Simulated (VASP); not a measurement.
# V2O5 (Pmmn) in VASP: a series of runs

V2O5 is run at these levels: LDA, r2SCAN; tasks: electric field gradients.

All numbers are computed with VASP 6.6.1; they aren't measurements. Logs are shortened: lines on timing, memory, paths and dates and some standing lists are left out, and cuts for length are marked.

**1. The cell of the first run**

It takes space group Pmmn (No. 59, orthorhombic). The conventional cell has a = 3.545 Å, b = 11.498 Å, c = 4.345 Å, α = 90.00°, β = 90.00°, γ = 90.00°. Within 2.1 Å of V (site symmetry m) lie 5 O at 1.58 to 2.03 Å. Within 2.5 Å of O (site symmetry m) lie 3 V at 1.87 to 2.03 Å and 2 O at 2.38 Å. Within 2.4 Å of O (site symmetry mm2) lie 2 V at 1.77 Å. Within 2.1 Å of O (site symmetry m) lie 1 V at 1.58 Å.

**2. Electric field gradients, LDA**

Contents of INCAR:

```
PREC = Accurate ; ENCUT = 520
EDIFF = 1E-8 ; ISMEAR = -1
SIGMA = 0.02 ; LREAL = False
LASPH = True ; NELM = 80
ALGO = Normal ; ISIF = 2
LWAVE = False ; LCHARG = False
LEFG = True ; NBANDS = 69
```

Contents of KPOINTS:

```
regular mesh
0
Gamma
  6 2 5
```

Contents of POSCAR:

```
V2O5
1.0
    3.5450000000      0.0000000000      0.0000000000
    0.0000000000     11.4980000000      0.0000000000
    0.0000000000      0.0000000000      4.3450000000
V O
4 10
Direct
    0.0000000000      0.1484624874      0.8844720250
    0.0000000000      0.8515375126      0.8844720250
    0.5000000000      0.6484624874      0.1155279750
    0.5000000000      0.3515375126      0.1155279750
    0.0000000000      0.3191332682      0.0053349900
    0.0000000000      0.6808667318      0.0053349900
    0.5000000000      0.8191332682      0.9946650100
    0.5000000000      0.1808667318      0.9946650100
    0.0000000000      0.0000000000      0.9958495982
    0.5000000000      0.5000000000      0.0041504018
    0.0000000000      0.1450294804      0.5198353543
    0.0000000000      0.8549705196      0.5198353543
    0.5000000000      0.6450294804      0.4801646457
    0.5000000000      0.3549705196      0.4801646457
```

Potentials or basis: VASP PAW LDA potentials, release 64 (V_sv, O).

Started as:

```
$ cat potpaw_LDA.64/V_sv/POTCAR potpaw_LDA.64/O/POTCAR > POTCAR
$ mpirun -np 1 vasp_std > vasp.out
```

OUTCAR:

```text
PREC = Accurate
   ENCUT = 520
   EDIFF = 1E-8
   ISMEAR = -1
   LREAL = False
   LASPH = True
   NELM = 80
   ISIF = 2

 ion  position               nearest neighbor table
   1  0.000  0.148  0.884-  11 1.58   9 1.77   8 1.87   8 1.87   5 2.03
   2  0.000  0.852  0.884-  12 1.58   9 1.77   7 1.87   7 1.87   6 2.03
   3  0.500  0.648  0.116-  13 1.58  10 1.77   6 1.87   6 1.87   7 2.03
   4  0.500  0.352  0.116-  14 1.58  10 1.77   5 1.87   5 1.87   8 2.03
   5  0.000  0.319  0.005-   4 1.87   4 1.87   1 2.03
   6  0.000  0.681  0.005-   3 1.87   3 1.87   2 2.03
   7  0.500  0.819  0.995-   2 1.87   2 1.87   3 2.03
   8  0.500  0.181  0.995-   1 1.87   1 1.87   4 2.03
   9  0.000  0.000  0.996-   1 1.77   2 1.77
  10  0.500  0.500  0.004-   3 1.77   4 1.77
  11  0.000  0.145  0.520-   1 1.58
  12  0.000  0.855  0.520-   2 1.58
  13  0.500  0.645  0.480-   3 1.58
  14  0.500  0.355  0.480-   4 1.58

  LATTYP: Found a simple orthorhombic cell.
 ALAT       =     3.5450000000
 B/A-ratio  =     1.2256699577
 C/A-ratio  =     3.2434414669

  Lattice vectors:

 A1 = (  -3.5450000000,   0.0000000000,   0.0000000000)
 A2 = (   0.0000000000,   0.0000000000,   4.3450000000)
 A3 = (   0.0000000000,  11.4980000000,   0.0000000000)

Analysis of symmetry for initial positions (statically):
=====================================================================
 Subroutine PRICEL returns:
 Original cell was already a primitive cell.

 Routine SETGRP: Setting up the symmetry group for a
 simple orthorhombic supercell.

 Subroutine GETGRP returns: Found  8 space group operations
 (whereof  4 operations were pure point group operations)
 out of a pool of  8 trial point group operations.

The static configuration has the point symmetry C_2v.
 The point group associated with its full space group is D_2h.

Analysis of symmetry for dynamics (positions and initial velocities):
=====================================================================
 Subroutine PRICEL returns:
 Original cell was already a primitive cell.

 Routine SETGRP: Setting up the symmetry group for a
 simple orthorhombic supercell.

 Subroutine GETGRP returns: Found  8 space group operations
 (whereof  4 operations were pure point group operations)
 out of a pool of  8 trial point group operations.

The dynamic configuration has the point symmetry C_2v.
 The point group associated with its full space group is D_2h.

 Subroutine INISYM returns: Found  8 space group operations
 (whereof  4 operations are pure point group operations),
 and found     1 'primitive' translations

----------------------------------------------------------------------------------------

                                     Primitive cell

  volume of cell :     177.1040

  direct lattice vectors                    reciprocal lattice vectors
     3.545000000  0.000000000  0.000000000     0.282087447  0.000000000  0.000000000
     0.000000000 11.498000000  0.000000000     0.000000000  0.086971647  0.000000000
     0.000000000  0.000000000  4.345000000     0.000000000  0.000000000  0.230149597

  length of vectors
     3.545000000 11.498000000  4.345000000     0.282087447  0.086971647  0.230149597

  position of ions in fractional coordinates (direct lattice)
     0.000000000  0.148462487  0.884472025
     0.000000000  0.851537513  0.884472025
     0.500000000  0.648462487  0.115527975
     0.500000000  0.351537513  0.115527975
     0.000000000  0.319133268  0.005334990
     0.000000000  0.680866732  0.005334990
     0.500000000  0.819133268  0.994665010
     0.500000000  0.180866732  0.994665010
     0.000000000  0.000000000  0.995849598
     0.500000000  0.500000000  0.004150402
     0.000000000  0.145029480  0.519835354
     0.000000000  0.854970520  0.519835354
     0.500000000  0.645029480  0.480164646
     0.500000000  0.354970520  0.480164646

[... 118 lines left out ...]
 non-spin polarized calculation
  energy-cutoff  :      520.00
  volume of cell :      177.10
 maximum number of plane-waves:      4792
 NGX is ok and might be reduce to    28
   NGX = 13   NGY = 43   NGZ = 17

 number of electron     112.0000033 magnetization

 Free energy of the ion-electron system (eV)
  ---------------------------------------------------
  ext. energy  EPLUGINS =         0.00000000
  ---------------------------------------------------
  free energy    TOTEN  =      -128.30801021 eV

  energy without entropy =     -128.30801021  energy(sigma->0) =     -128.30801021

 E-fermi :   1.0606     XC(G=0): -10.4597

 val. band max:        0.6064791796   @ k =   0.5000   0.0000   0.4000
 cond. band min:       2.3564761039   @ k =   0.0000   0.0000   0.0000
 fundamental gap:      1.7499969243
 Fermi energy:         1.0605847552

 k-point     1 :       0.0000    0.0000    0.0000
  band No.  band energies     occupation
      1     -62.5629      2.00000
      2     -62.5606      2.00000
      3     -62.5498      2.00000
      4     -62.5475      2.00000
      5     -37.0295      2.00000
      6     -37.0267      2.00000
[... 1693 lines left out ...]
     67       4.8437      0.00000
     68       4.8437      0.00000
 [bands above 68 left out]

------------------------ aborting loop because EDIFF is reached ----------------------------------------

  FORCE on cell =-STRESS in cart. coord.  units (eV):
  Direction    XX          YY          ZZ          XY          YZ          ZX
  --------------------------------------------------------------------------------------
  -------------------------------------------------------------------------------------
  Total       -5.8607573     -5.3677370     -3.4800778      0.0000000      0.0000000      0.0000000
  in kB      -53.0195452    -48.5594198    -31.4826445      0.0000000      0.0000000      0.0000000
  external PRESSURE =     -44.3538698 kB  Pullay stress =       0.0000000 kB

 VOLUME and BASIS-vectors are now :
 -----------------------------------------------------------------------------
  energy-cutoff  :      520.00
  volume of cell :      177.10
      direct lattice vectors                 reciprocal lattice vectors
     3.545000000  0.000000000  0.000000000     0.282087447  0.000000000  0.000000000
     0.000000000 11.498000000  0.000000000     0.000000000  0.086971647  0.000000000
     0.000000000  0.000000000  4.345000000     0.000000000  0.000000000  0.230149597

 POSITION                                       TOTAL-FORCE (eV/Angst)
 -----------------------------------------------------------------------------------
      0.00000      1.70702      3.84303         0.000000      0.073237      0.463762
      0.00000      9.79098      3.84303        -0.000000     -0.073237      0.463762
      1.77250      7.45602      0.50197        -0.000000      0.073237     -0.463762
      1.77250      4.04198      0.50197         0.000000     -0.073237     -0.463762
      0.00000      3.66939      0.02318        -0.000000     -0.187815      0.156921
      0.00000      7.82861      0.02318        -0.000000      0.187815      0.156921
      1.77250      9.41839      4.32182         0.000000     -0.187815     -0.156921
      1.77250      2.07961      4.32182         0.000000      0.187815     -0.156921
      0.00000      0.00000      4.32697        -0.000000      0.000000     -0.263246
      1.77250      5.74900      0.01803        -0.000000      0.000000      0.263246
      0.00000      1.66755      2.25868        -0.000000      0.070018     -0.029991
      0.00000      9.83045      2.25868        -0.000000     -0.070018     -0.029991
      1.77250      7.41655      2.08632         0.000000      0.070018      0.029991
      1.77250      4.08145      2.08632         0.000000     -0.070018      0.029991
 -----------------------------------------------------------------------------------
    total drift:                                0.000000     -0.000000     -0.000000

  FREE ENERGIE OF THE ION-ELECTRON SYSTEM (eV)
  ---------------------------------------------------
  free  energy   TOTEN  =      -128.3080102123 eV

  energy  without entropy=     -128.3080102123  energy(sigma->0) =     -128.30801021

 Electric field gradients (V/A^2)
---------------------------------------------------------------------
 ion       V_xx      V_yy      V_zz      V_xy      V_xz      V_yz
---------------------------------------------------------------------
   1       3.037     7.573   -10.610    -0.000    -0.000     6.410
   2       3.037     7.573   -10.610     0.000    -0.000    -6.410
   3       3.037     7.573   -10.610    -0.000     0.000    -6.410
   4       3.037     7.573   -10.610     0.000    -0.000     6.410
   5      37.457     7.422   -44.879     0.000    -0.000     6.116
   6      37.457     7.422   -44.879    -0.000     0.000    -6.116
   7      37.457     7.422   -44.879     0.000     0.000    -6.116
   8      37.457     7.422   -44.879     0.000     0.000     6.116
   9      35.774    21.401   -57.175     0.000     0.000    -0.000
  10      35.774    21.401   -57.175     0.000     0.000     0.000
  11      13.379     4.587   -17.966     0.000    -0.000    -4.223
  12      13.379     4.587   -17.966    -0.000    -0.000     4.223
  13      13.379     4.587   -17.966    -0.000    -0.000     4.223
  14      13.379     4.587   -17.966    -0.000    -0.000    -4.223
---------------------------------------------------------------------

 Electric field gradients after diagonalization (V/A^2)
 (convention: |V_zz| > |V_xx| > |V_yy|)
----------------------------------------------------------------------
 ion       V_xx      V_yy      V_zz     asymmetry (V_yy - V_xx)/ V_zz
----------------------------------------------------------------------
   1       9.606     3.037   -12.643       0.520
   2       9.606     3.037   -12.643       0.520
   3       9.606     3.037   -12.643       0.520
   4       9.606     3.037   -12.643       0.520
   5      37.457     8.128   -45.585       0.643
   6      37.457     8.128   -45.585       0.643
   7      37.457     8.128   -45.585       0.643
   8      37.457     8.128   -45.585       0.643
   9      35.774    21.401   -57.175       0.251
  10      35.774    21.401   -57.175       0.251
  11      13.379     5.351   -18.731       0.429
  12      13.379     5.351   -18.731       0.429
  13      13.379     5.351   -18.731       0.429
  14      13.379     5.351   -18.731       0.429
----------------------------------------------------------------------

           NMR quadrupolar parameters

 Cq : quadrupolar parameter    Cq=e*Q*V_zz/h
 eta: asymmetry parameters     (V_yy - V_xx)/ V_zz
 Q  : nuclear electric quadrupole moment in mb (millibarn)
----------------------------------------------------------------------
 ion       Cq(MHz)       eta       Q (mb)
----------------------------------------------------------------------
   1      -0.031       0.520       1.000
   2      -0.031       0.520       1.000
   3      -0.031       0.520       1.000
   4      -0.031       0.520       1.000
   5      -0.110       0.643       1.000
   6      -0.110       0.643       1.000
   7      -0.110       0.643       1.000
   8      -0.110       0.643       1.000
   9      -0.138       0.251       1.000
  10      -0.138       0.251       1.000
  11      -0.045       0.429       1.000
  12      -0.045       0.429       1.000
  13      -0.045       0.429       1.000
  14      -0.045       0.429       1.000
----------------------------------------------------------------------
```

Wall time 14 min (1 thread of Intel Xeon 8259CL, shared host); peak memory 0.34 GiB.

Results:

```yaml
Free_energy: -128.3080 eV
Pressure: -4.4 GPa
Largest_force: 0.470 eV/Å
Band_gap_on_the_k_mesh: 1.75 eV (least direct gap 1.97 eV)
Largest_electric_field_gradient_by_atom: V -12.6; O -45.6, -57.2, -18.7 (each value once) V/Å²
```

Forces on the atoms (eV/Å):
```
V    0.000  0.073  0.464
V    0.000 -0.073  0.464
V    0.000  0.073 -0.464
V    0.000 -0.073 -0.464
O    0.000 -0.188  0.157
O    0.000  0.188  0.157
O    0.000 -0.188 -0.157
O    0.000  0.188 -0.157
O    0.000  0.000 -0.263
O    0.000  0.000  0.263
O    0.000  0.070 -0.030
O    0.000 -0.070 -0.030
O    0.000  0.070  0.030
O    0.000 -0.070  0.030
```

Stress tensor (GPa, compression positive):
```
-5.30  0.00  0.00
 0.00 -4.86  0.00
 0.00  0.00 -3.15
```

Electric field gradients, principal values (V/Å²):
| atom | least | middle | greatest (by size) |
| --- | --- | --- | --- |
| 1 V | 3.037 | 9.606 | -12.643 |
| 2 V | 3.037 | 9.606 | -12.643 |
| 3 V | 3.037 | 9.606 | -12.643 |
| 4 V | 3.037 | 9.606 | -12.643 |
| 5 O | 8.128 | 37.457 | -45.585 |
| 6 O | 8.128 | 37.457 | -45.585 |
| 7 O | 8.128 | 37.457 | -45.585 |
| 8 O | 8.128 | 37.457 | -45.585 |
| 9 O | 21.401 | 35.774 | -57.175 |
| 10 O | 21.401 | 35.774 | -57.175 |
| 11 O | 5.351 | 13.379 | -18.731 |
| 12 O | 5.351 | 13.379 | -18.731 |
| 13 O | 5.351 | 13.379 | -18.731 |
| 14 O | 5.351 | 13.379 | -18.731 |

Caveat: the cell stands under tension; without QUAD_EFG the Cq values of the log hold for a quadrupole moment of 1 mb, not for the nuclei; an odd mesh through Γ misses points on the zone boundary, where band edges can lie.

**3. Electric field gradients, r2SCAN**

POSCAR is that of step 2.

Contents of INCAR.step1:

```
PREC = Accurate
ENCUT = 520
ISMEAR = -1
SIGMA = 0.02
LREAL = F
LASPH = T
NELM = 100
NBANDS = 69
GGA = PE
ALGO = Normal
EDIFF = 1E-4
LWAVE = T
LCHARG = F
```

Contents of INCAR.step2:

```
PREC = Accurate
ENCUT = 520
EDIFF = 1E-8
ISMEAR = -1
SIGMA = 0.02
LREAL = F
LASPH = T
NELM = 100
ALGO = Normal
ISIF = 2
LWAVE = F
LCHARG = F
METAGGA = R2SCAN
LMIXTAU = T
LEFG = T
NBANDS = 69
ISTART = 1
```

Contents of KPOINTS:

```
Automatic mesh
0
Gamma
  6 2 5
```

Potentials or basis: VASP PAW PBE potentials, release 64 (V_sv, O).

Started as:

```
$ cat potpaw_PBE.64/V_sv/POTCAR potpaw_PBE.64/O/POTCAR > POTCAR
$ cp INCAR.step1 INCAR
$ mpirun -np 1 vasp_std > vasp.out
$ cp INCAR.step2 INCAR
$ mpirun -np 1 vasp_std > vasp.out
```

OUTCAR:

```text
PREC = Accurate
   ENCUT = 520
   EDIFF = 1E-8
   ISMEAR = -1
   LREAL = F
   LASPH = T
   NELM = 100
   ISIF = 2
   METAGGA = R2SCAN
   ISTART = 1

 ion  position               nearest neighbor table
   1  0.000  0.148  0.884-  11 1.58   9 1.77   8 1.87   8 1.87   5 2.03
   2  0.000  0.852  0.884-  12 1.58   9 1.77   7 1.87   7 1.87   6 2.03
   3  0.500  0.648  0.116-  13 1.58  10 1.77   6 1.87   6 1.87   7 2.03
   4  0.500  0.352  0.116-  14 1.58  10 1.77   5 1.87   5 1.87   8 2.03
   5  0.000  0.319  0.005-   4 1.87   4 1.87   1 2.03
   6  0.000  0.681  0.005-   3 1.87   3 1.87   2 2.03
   7  0.500  0.819  0.995-   2 1.87   2 1.87   3 2.03
   8  0.500  0.181  0.995-   1 1.87   1 1.87   4 2.03
   9  0.000  0.000  0.996-   1 1.77   2 1.77
  10  0.500  0.500  0.004-   3 1.77   4 1.77
  11  0.000  0.145  0.520-   1 1.58
  12  0.000  0.855  0.520-   2 1.58
  13  0.500  0.645  0.480-   3 1.58
  14  0.500  0.355  0.480-   4 1.58
[... 1993 lines left out ...]
   2      -5.108    -2.023     7.132       0.433
   3      -5.108    -2.023     7.132       0.433
   4      -5.108    -2.023     7.132       0.433
   5      43.064     7.035   -50.099       0.719
   6      43.064     7.035   -50.099       0.719
   7      43.064     7.035   -50.099       0.719
   8      43.064     7.035   -50.099       0.719
   9      30.434    29.255   -59.689       0.020
  10      30.434    29.255   -59.689       0.020
  11       9.480     1.699   -11.179       0.696
  12       9.480     1.699   -11.179       0.696
  13       9.480     1.699   -11.179       0.696
  14       9.480     1.699   -11.179       0.696
----------------------------------------------------------------------

           NMR quadrupolar parameters

 Cq : quadrupolar parameter    Cq=e*Q*V_zz/h
 eta: asymmetry parameters     (V_yy - V_xx)/ V_zz
 Q  : nuclear electric quadrupole moment in mb (millibarn)
----------------------------------------------------------------------
 ion       Cq(MHz)       eta       Q (mb)
----------------------------------------------------------------------
   1       0.017       0.433       1.000
   2       0.017       0.433       1.000
   3       0.017       0.433       1.000
   4       0.017       0.433       1.000
   5      -0.121       0.719       1.000
   6      -0.121       0.719       1.000
   7      -0.121       0.719       1.000
   8      -0.121       0.719       1.000
   9      -0.144       0.020       1.000
  10      -0.144       0.020       1.000
  11      -0.027       0.696       1.000
  12      -0.027       0.696       1.000
  13      -0.027       0.696       1.000
  14      -0.027       0.696       1.000
----------------------------------------------------------------------
```

OUTCAR.step1:

```text
PREC = Accurate
   ENCUT = 520
   ISMEAR = -1
   LREAL = F
   LASPH = T
[... 1973 lines left out ...]
      0.00000      1.66755      2.25868         0.000000     -0.006448     -0.472764
      0.00000      9.83045      2.25868         0.000000      0.006448     -0.472764
      1.77250      7.41655      2.08632        -0.000000     -0.006448      0.472764
      1.77250      4.08145      2.08632        -0.000000      0.006448      0.472764
 -----------------------------------------------------------------------------------
    total drift:                                0.000000     -0.000000     -0.000000

  FREE ENERGIE OF THE ION-ELECTRON SYSTEM (eV)
  ---------------------------------------------------
  free  energy   TOTEN  =      -117.4107649334 eV

  energy  without entropy=     -117.4107649334  energy(sigma->0) =     -117.41076493
```

Wall time 13 min (1 thread of Intel Xeon Platinum 8559C (Emerald Rapids), shared host); peak memory 0.43 GiB.

What came out:

| Property | Result |
| --- | --- |
| Free energy | -150.6270 eV |
| Pressure | 0.3 GPa |
| Largest force | 0.347 eV/Å |
| Band gap on the k mesh | 2.19 eV (least direct gap 2.40 eV) |
| Largest electric field gradient by atom | V +7.1; O -50.1, -59.7, -11.2 (each value once) V/Å² |

Forces in eV/Å, atoms in the order of the input:
```
V    0.000  0.026  0.346
V    0.000 -0.026  0.346
V    0.000  0.026 -0.346
V    0.000 -0.026 -0.346
O    0.000 -0.076  0.051
O    0.000  0.076  0.051
O    0.000 -0.076 -0.051
O    0.000  0.076 -0.051
O    0.000  0.000 -0.089
O    0.000  0.000  0.089
O    0.000  0.047 -0.162
O    0.000 -0.047 -0.162
O    0.000  0.047  0.162
O    0.000 -0.047  0.162
```

Levels at points of the mesh, in eV from the valence-band top:
```tsv
k point	band 53	band 54	band 55	band 56	band 57	band 58	band 59	band 60
(0.00, 0.00, 0.00)	-0.91	-0.72	-0.66	-0.54	2.19	2.33	3.64	3.68
(0.50, 0.00, 0.00)	-0.69	-0.69	-0.53	-0.53	2.70	2.70	3.40	3.40
(0.00, 0.50, 0.00)	-0.72	-0.72	-0.63	-0.63	2.26	2.26	3.69	3.69
(0.50, 0.50, 0.00)	-0.67	-0.67	-0.46	-0.46	2.78	2.78	3.37	3.37
```

Electric field gradients, principal values (V/Å²):
```
atom   least  middle  greatest (by size)
 1 V  -2.023  -5.108               7.132
 2 V  -2.023  -5.108               7.132
 3 V  -2.023  -5.108               7.132
 4 V  -2.023  -5.108               7.132
 5 O   7.035  43.064             -50.099
 6 O   7.035  43.064             -50.099
 7 O   7.035  43.064             -50.099
 8 O   7.035  43.064             -50.099
 9 O  29.255  30.434             -59.689
10 O  29.255  30.434             -59.689
11 O   1.699   9.480             -11.179
12 O   1.699   9.480             -11.179
13 O   1.699   9.480             -11.179
14 O   1.699   9.480             -11.179
```

Caveat: without QUAD_EFG the Cq values of the log hold for a quadrupole moment of 1 mb, not for the nuclei; the PAW data sets were made with another functional, which shifts forces and pressure a little; an odd mesh through Γ misses points on the zone boundary, where band edges can lie.
